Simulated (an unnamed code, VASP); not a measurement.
NaB6 in VASP and in the unnamed code

```
Na B
1.0
     2.26398    1.30711    5.91353
    -2.26398    1.30711    5.91353
     0.00000   -2.61422    5.91353
Na B
2 12
Direct
  0.00000 0.00000 0.00000
  0.50000 0.50000 0.50000
  0.97316 0.97316 0.40461
  0.09539 0.52684 0.52684
  0.47316 0.47316 0.90461
  0.52684 0.09539 0.52684
  0.02684 0.59539 0.02684
  0.40461 0.97316 0.97316
  0.02684 0.02684 0.59539
  0.52684 0.52684 0.09539
  0.90461 0.47316 0.47316
  0.47316 0.90461 0.47316
  0.97316 0.40461 0.97316
  0.59539 0.02684 0.02684
```

Alike in both runs: functional PBE; k mesh 6 × 6 × 6; occupations gaussian, width 0.1 eV; no spin polarisation.

The unnamed code relaxed the structure, and its values are those at the end. VASP's run is a single point on that final structure, the one shown.

|  | VASP | unnamed code |
| --- | --- | --- |
| version | VASP 6.6.1 | unnamed code |
| potentials or method | VASP PAW PBE potentials, release 64 (Na_pv, B) | scalar-relativistic, plane waves, PAW |
| plane-wave cutoff (eV) | 520 | 420 |
| valence electrons in the cell | 50 | 54 |

The unnamed code gave:

| Item | Value |
| --- | --- |
| gap on the k mesh at the Fermi level (eV) | none |
| pressure (GPa) | -0.3 |
| rms of the force components (eV/Å) | 0.010 |

Q: Which values does VASP return?

A: gap on the k mesh at the Fermi level (eV): none; pressure (GPa): 0.0; rms of the force components (eV/Å): 0.011.

A gap of «none» marks a metal or a gap that the smearing closes. VASP's potentials hold 50 valence electrons a cell and the unnamed code's 54, so a difference there can come from the potentials and not from the codes.

Cost of the runs:

- unnamed code: 91 s of wall time on 1 thread of an Arm Neoverse V1, started by `dft run input.yaml --threads 1 --pin off --max-ram 2560MiB --backend cpu --events-out ev --progress --plain --runs-dir out`.

Each run was timed once on a host shared with other jobs, which can slow it. The unnamed code's time covers its whole relaxation, of 10 steps. The unnamed code was a development build.
